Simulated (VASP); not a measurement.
# Nb in VASP: further runs

Runs on Nb. Level: PBEsol. Tasks: single point.

All numbers are computed with VASP 6.6.1; they aren't measurements. Logs are shortened: lines on timing, memory, paths and dates and some standing lists are left out, and cuts for length are marked.

## (1) The cell of the first run

Symmetry: I4/mmm, No. 139, tetragonal system. The conventional cell has a = 3.411 Å, b = 3.411 Å, c = 3.245 Å, α = 90.00°, β = 90.00°, γ = 90.00°. Nb (site symmetry 4/mmm) has 14 Nb at 2.91 to 3.41 Å within 3.8 Å.

## (2) Single point, PBEsol (strain +0.025 along x and y, -0.025 along z)

The input, INCAR:

```
ALGO = Normal
EDIFF = 1E-6
ENCUT = 500
GGA = PS
GGA_COMPAT = False
ISIF = 2
ISMEAR = 0
LASPH = True
LCHARG = False
LREAL = False
LWAVE = False
NBANDS = 12
NELM = 120
PREC = Accurate
SIGMA = 0.15
```

The input, KPOINTS:

```
k-points
0
Gamma
  20 20 20
```

The input, POSCAR:

```
Nb
1.0
   -1.7055487500      1.7055487500      1.6223512500
    1.7055487500     -1.7055487500      1.6223512500
    1.7055487500      1.7055487500     -1.6223512500
Nb
1
Direct
    0.0000000000      0.0000000000      0.0000000000
```

Potentials or basis: VASP PAW PBE potentials, release 64 (Nb_sv).

Command:

```bash
$ cat potpaw_PBE.64/Nb_sv/POTCAR > POTCAR
$ mpirun -np 1 vasp_std > vasp.out
```

OUTCAR:

```text
EDIFF = 1E-6
   ENCUT = 500
   GGA = PS
   ISIF = 2
   ISMEAR = 0
   LASPH = True
   LREAL = False
   NELM = 120
   PREC = Accurate

 ion  position               nearest neighbor table
   1  0.000  0.000  0.000-

  LATTYP: Found a body centered tetragonal cell.
 ALAT       =     3.4110975000
 C/A-ratio  =     0.9512195122

  Lattice vectors:

 A1 = (  -1.7055487500,   1.7055487500,   1.6223512500)
 A2 = (   1.7055487500,  -1.7055487500,   1.6223512500)
 A3 = (   1.7055487500,   1.7055487500,  -1.6223512500)

Analysis of symmetry for initial positions (statically):
=====================================================================
 Subroutine PRICEL returns:
 Original cell was already a primitive cell.

 Routine SETGRP: Setting up the symmetry group for a
 body centered tetragonal supercell.

 Subroutine GETGRP returns: Found 16 space group operations
 (whereof 16 operations were pure point group operations)
 out of a pool of 16 trial point group operations.

The static configuration has the point symmetry D_4h.

Analysis of symmetry for dynamics (positions and initial velocities):
=====================================================================
 Subroutine PRICEL returns:
 Original cell was already a primitive cell.

 Routine SETGRP: Setting up the symmetry group for a
 body centered tetragonal supercell.

 Subroutine GETGRP returns: Found 16 space group operations
 (whereof 16 operations were pure point group operations)
 out of a pool of 16 trial point group operations.

The dynamic configuration has the point symmetry D_4h.

 Subroutine INISYM returns: Found 16 space group operations
 (whereof 16 operations are pure point group operations),
 and found     1 'primitive' translations

----------------------------------------------------------------------------------------

                                     Primitive cell

  volume of cell :      18.8770

  direct lattice vectors                    reciprocal lattice vectors
    -1.705548750  1.705548750  1.622351250     0.000000000  0.293160779  0.308194665
     1.705548750 -1.705548750  1.622351250     0.293160779  0.000000000  0.308194665
     1.705548750  1.705548750 -1.622351250     0.293160779  0.293160779  0.000000000

  length of vectors
     2.906856834  2.906856834  2.906856834     0.425355374  0.425355374  0.414591949

  position of ions in fractional coordinates (direct lattice)
     0.000000000  0.000000000  0.000000000

  ion indices of the primitive-cell ions
   primitive index   ion index
                 1           1

----------------------------------------------------------------------------------------

 KPOINTS: k-points

Automatic generation of k-mesh.
 Grid dimensions read from file:
 generate k-points for:   20   20   20

 Generating k-lattice:

  Cartesian coordinates                     Fractional coordinates (reciprocal lattice)
     0.000000000  0.014658039  0.015409733     0.050000000  0.000000000 -0.000000000
     0.014658039  0.000000000  0.015409733     0.000000000  0.050000000 -0.000000000
     0.014658039  0.014658039  0.000000000     0.000000000  0.000000000  0.050000000

  Length of vectors
     0.021267769  0.021267769  0.020729597

  Shift w.r.t. Gamma in fractional coordinates (k-lattice)
     0.000000000  0.000000000  0.000000000

 Subroutine IBZKPT returns following result:
 ===========================================

 Found    641 irreducible k-points:

 Following reciprocal coordinates:
            Coordinates               Weight
  0.000000  0.000000  0.000000      1.000000
  0.050000  0.000000  0.000000      8.000000
  0.100000  0.000000  0.000000      8.000000
  0.150000  0.000000  0.000000      8.000000
  0.200000  0.000000  0.000000      8.000000
  0.250000 -0.000000  0.000000      8.000000
[... 16 lines left out ...]
 -0.400000  0.050000  0.000000     16.000000
 -0.350000  0.050000  0.000000     16.000000
 [... further k-points ...]
   k-points           NKPTS =    641   k-points in BZ     NKDIM =    641   number of bands    NBANDS=     12
   number of dos      NEDOS =    301   number of ions     NIONS =      1
   total plane-waves  NPLWV =  13824
   dimension x,y,z NGX =    24 NGY =   24 NGZ =   24
   dimension x,y,z NGXF=    48 NGYF=   48 NGZF=   48
   ions per type =               1
   NGX,Y,Z   is equivalent  to a cutoff of  13.73, 13.73, 13.73 a.u.
   NGXF,Y,Z  is equivalent  to a cutoff of  27.45, 27.45, 27.45 a.u.
 SYSTEM =  unknown system
   PREC   = accura    normal or accurate (medium, high low for compatibility)
   ISTART =      0    job   : 0-new  1-cont  2-samecut
   ICHARG =      2    charge: 1-file 2-atom 10-const
   ISPIN  =      1    spin polarized calculation?
   LNONCOLLINEAR =      F non collinear calculations
   LSORBIT =      F    spin-orbit coupling
   LASPH  =      T    aspherical Exc in radial PAW
   ENCUT  =  500.0 eV  36.75 Ry    6.06 a.u.   5.30  5.30  5.30*2*pi/ulx,y,z
   NELM   =    120;   NELMIN=  2; NELMDL= -5     # of ELM steps
   EDIFF  = 0.1E-05   stopping-criterion for ELM
   LREAL  =      F    real-space projection
[... 7 lines left out ...]
   TEBEG  =    0.0;   TEEND  =   0.0 temperature during run
   PSTRESS=    0.0 pullay stress
   NELECT =      13.0000    total number of electrons
   NUPDOWN=      -1.0000    fix difference up-down
   EMIN   =  10.00;   EMAX   =-10.00  energy-range for DOS
   EFERMI =   0.00;   METHOD = LEGACY
   ISMEAR =     0;   SIGMA  =   0.15  broadening in eV -4-tet -1-fermi 0-gaus
   EFERMI_NEDOS =   21; number of points for ismear=-14 and -15
   IALGO  =     38    algorithm
   IMIX   =      4    mixing-type and parameters
     AMIX     =   0.40;   BMIX     =  1.00
     AMIX_MAG =   1.60;   BMIX_MAG =  1.00
  volume/ion in A,a.u.               =      18.88       127.39
  Fermi-wavevector in a.u.,A,eV,Ry     =   1.445700  2.731977 28.436843  2.090049
  Thomas-Fermi vector in A             =   2.563852
   LORBIT       =      0    0 simple, 1 ext, 2 COOP (PROOUT), +10 PAW based schemes
   GGA     = PS    functional components
   LHFCALC =     F    Hartree Fock is set to
   AEXX    =    0.0000 exact exchange contribution
   IVDW    =     0    specifies the selected vdW correction
   LEPSILON=     F    determine dielectric tensor
   LRPA    =     F    only Hartree local field effects (RPA)
 non-spin polarized calculation
 Gauss-broadening in eV      SIGMA  =   0.15
  energy-cutoff  :      500.00
  volume of cell :       18.88
 maximum number of plane-waves:       490
 NGX is ok and might be reduce to    24

 number of electron      13.0000000 magnetization

 Free energy of the ion-electron system (eV)
  ---------------------------------------------------
  ext. energy  EPLUGINS =         0.00000000
  ---------------------------------------------------
  free energy    TOTEN  =       -10.89679549 eV

  energy without entropy =      -10.87846090  energy(sigma->0) =      -10.88762819

 E-fermi :  10.4130     XC(G=0): -12.3871

 val. band max:       10.4130228717   @ k =  -0.4500   0.3000   0.0500
 cond. band min:      10.4131013061   @ k =  -0.3500   0.3000   0.0000
 fundamental gap:      0.0000784344
 Fermi energy:        10.4130442520

 k-point     1 :       0.0000    0.0000    0.0000
  band No.  band energies     occupation
      1     -43.9272      2.00000
      2     -19.3370      2.00000
      3     -19.3370      2.00000
      4     -19.3357      2.00000
      5       4.5250      2.00000
      6      10.4439      0.77097
      7      10.9833      0.00000
      8      10.9833      0.00000
      9      13.1484      0.00000
     10      13.8781      0.00000
     11      24.2197      0.00000
     12      24.2197      0.00000

 k-point     2 :       0.0500    0.0000    0.0000
  band No.  band energies     occupation
      1     -43.9222      2.00000
      2     -19.3674      2.00000
      3     -19.3469      2.00000
      4     -19.3372      2.00000
      5       4.6257      2.00000
      6      10.4557      0.68726
      7      10.9630      0.00000
      8      11.0008      0.00000
      9      13.1376      0.00000
     10      13.8023      0.00000
     11      24.3831      0.00000
     12      24.3969      0.00000

 k-point     3 :       0.1000    0.0000    0.0000
  band No.  band energies     occupation
      1     -43.9076      2.00000
      2     -19.4567      2.00000
      3     -19.3753      2.00000
      4     -19.3394      2.00000
      5       4.9178      2.00000
      6      10.3887      1.18134
      7      10.8855      0.00001
      8      11.1657      0.00000
      9      13.1065      0.00000
     10      13.6453      0.00000
     11      24.7582      0.00000
     12      24.9143      0.00000
[... 286 lines left out ...]
 k-point    23 :      -0.4000    0.0500    0.0000
  band No.  band energies     occupation
      1     -43.7485      2.00000
      2     -20.3455      2.00000
      3     -19.6757      2.00000
      4     -19.3732      2.00000
      5       7.0263      2.00000
      6       8.9635      2.00000
      7      11.1712      0.00000
      8      13.5965      0.00000
      9      14.0779      0.00000
     10      15.2882      0.00000
     11      22.5960      0.00000
     12      23.7092      0.00000

 k-point    24 :      -0.3500    0.0500    0.0000
  band No.  band energies     occupation
      1     -43.7751      2.00000
      2     -20.2059      2.00000
      3     -19.6258      2.00000
      4     -19.3683      2.00000
      5       6.9874      2.00000
      6       9.1778      2.00000
      7      10.5882      0.09857
      8      13.4431      0.00000
      9      13.8581      0.00000
     10      14.4011      0.00000
     11      23.3213      0.00000
     12      24.8380      0.00000

 [... further k-points ...]

------------------------ aborting loop because EDIFF is reached ----------------------------------------

  FORCE on cell =-STRESS in cart. coord.  units (eV):
  Direction    XX          YY          ZZ          XY          YZ          ZX
  --------------------------------------------------------------------------------------
  -------------------------------------------------------------------------------------
  Total       -1.5802802     -1.5802802     -1.1003277      0.0000000      0.0000000      0.0000000
  in kB     -134.1255518   -134.1255518    -93.3898043      0.0000000      0.0000000      0.0000000
  external PRESSURE =    -120.5469693 kB  Pullay stress =       0.0000000 kB

 VOLUME and BASIS-vectors are now :
 -----------------------------------------------------------------------------
  energy-cutoff  :      500.00
  volume of cell :       18.88
      direct lattice vectors                 reciprocal lattice vectors
    -1.705548750  1.705548750  1.622351250     0.000000000  0.293160779  0.308194665
     1.705548750 -1.705548750  1.622351250     0.293160779  0.000000000  0.308194665
     1.705548750  1.705548750 -1.622351250     0.293160779  0.293160779  0.000000000

 POSITION                                       TOTAL-FORCE (eV/Angst)
 -----------------------------------------------------------------------------------
      0.00000      0.00000      0.00000        -0.000000      0.000000     -0.000000
 -----------------------------------------------------------------------------------
    total drift:                                0.000000      0.000000     -0.000000

  FREE ENERGIE OF THE ION-ELECTRON SYSTEM (eV)
  ---------------------------------------------------
  free  energy   TOTEN  =       -10.8967954874 eV

  energy  without entropy=      -10.8784608952  energy(sigma->0) =      -10.88762819
```

Run time: 66 s. Hardware: 1 thread of Intel Xeon 8481C, shared host; peak memory 0.25 GiB.

Results:

- Free energy: -10.8968 eV
- Pressure: -12.1 GPa
- Band gap on the k mesh: zero (an odd number of electrons rules out a gap without spin polarisation)

Caveat: the cell differs from its parent crystal (strain +0.025 along x and y, -0.025 along z); the cell stands under tension; the PAW data sets were made with another functional, which shifts forces and pressure a little.

(Part 1 of 2 ends here.)
